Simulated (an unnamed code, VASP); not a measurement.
Mg3ZrN in VASP and in the unnamed code

```xyz
5
Lattice="5.3738 0.0000 0.0000 0.0000 5.3738 0.0000 0.0000 0.0000 3.1926" Properties=species:S:1:pos:R:3 pbc="T T T"
Mg    0.0000    2.6869    0.0000
Mg    2.6869    0.0000    0.0000
Mg    2.6869    2.6869    0.0000
Zr    0.0000    0.0000    1.5963
N     2.6869    2.6869    1.5963
```

Alike in both runs: task single point; functional PBE; k mesh 4 × 4 × 6; occupations gaussian, width 0.1 eV; no spin polarisation.

|  | VASP | unnamed code |
| --- | --- | --- |
| version | VASP 6.6.1 | unnamed code |
| potentials or method | VASP PAW PBE potentials, release 64 (Mg_sv, Zr_sv, N) | scalar-relativistic, plane waves, PAW |
| plane-wave cutoff (eV) | 840 | 420 |
| valence electrons in the cell | 47 | 47 |

The unnamed code gave:

- gap on the k mesh at the Fermi level (eV): none
- pressure (GPa): 22.7
- traceless stress, the component that is largest in VASP (GPa): 36.77

Question: What did VASP give for the same quantities?

Answer: gap on the k mesh at the Fermi level (eV): none; pressure (GPa): 22.7; traceless stress, the component that is largest in VASP (GPa): 37.31.

A gap of «none» marks a metal or a gap that the smearing closes. The functional is the same, so the differences come from potentials, cutoffs and numerics.

How long it took:

- unnamed code: 4 s of wall time on 1 thread of an Arm Neoverse V1, started by `dft run input.yaml --threads 1 --pin off --max-ram 2560MiB --backend cpu --events-out ev --progress --plain --runs-dir out`.

Each time is that of a single run on a shared host, so it is rough. A time includes anything else that the run computed. The unnamed code was a development build. These times show the scale of the cost.
